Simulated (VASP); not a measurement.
## In: electric field gradients with PBE

Crystal: In.

```
In
1.0
    -1.83088    1.83088    1.90716
     1.83088   -1.83088    1.90716
     1.83088    1.83088   -1.90716
In
1
Cartesian
  0.0000 0.0000 0.0000
```

This cell differs from its parent crystal: x and y stretched by -4 %, z held.

```yaml
Program: VASP 6.6.1
Task: electric field gradients
Functional: PBE
Potentials_or_basis: VASP PAW PBE potentials, release 64 (In_d)
Cutoff: 520 eV
k_mesh: 15 × 15 × 15
Occupations: fermi-dirac, width 0.05 eV
Spin: no spin polarisation
Dipole_correction: no
Further_INCAR_settings: ALGO = Normal; EDIFF = 1e-08; NBANDS = 12
```

```yaml
Pressure: 3.4 GPa
```

Stress tensor (GPa, compression positive):
```
3.28 0.00 0.00
0.00 3.28 0.00
0.00 0.00 3.75
```

Levels at points of the mesh, in eV from the Fermi level:
```tsv
k point	band 2	band 3	band 4	band 5	band 6	band 7	band 8	band 9	band 10	band 11
(0.00, 0.00, 0.00)	-14.71	-14.68	-14.42	-14.39	-9.69	11.16	11.43	11.43	12.75	13.38
```

Electric field gradients, principal values (V/Å²):
```
atom  least  middle  greatest (by size)
1 In  1.486   1.490              -2.976
```

It took 25 s on 1 thread of Intel(R) Xeon(R) Platinum 8559C (Emerald Rapids) (shared host), peak memory 0.2 GiB.

Caveat: the cell differs from its parent crystal (x and y stretched by -4 %, z held); without QUAD_EFG the Cq values of the log hold for a quadrupole moment of 1 mb, not for the nuclei; spin-orbit coupling is left out, which moves the levels of the heavy elements.
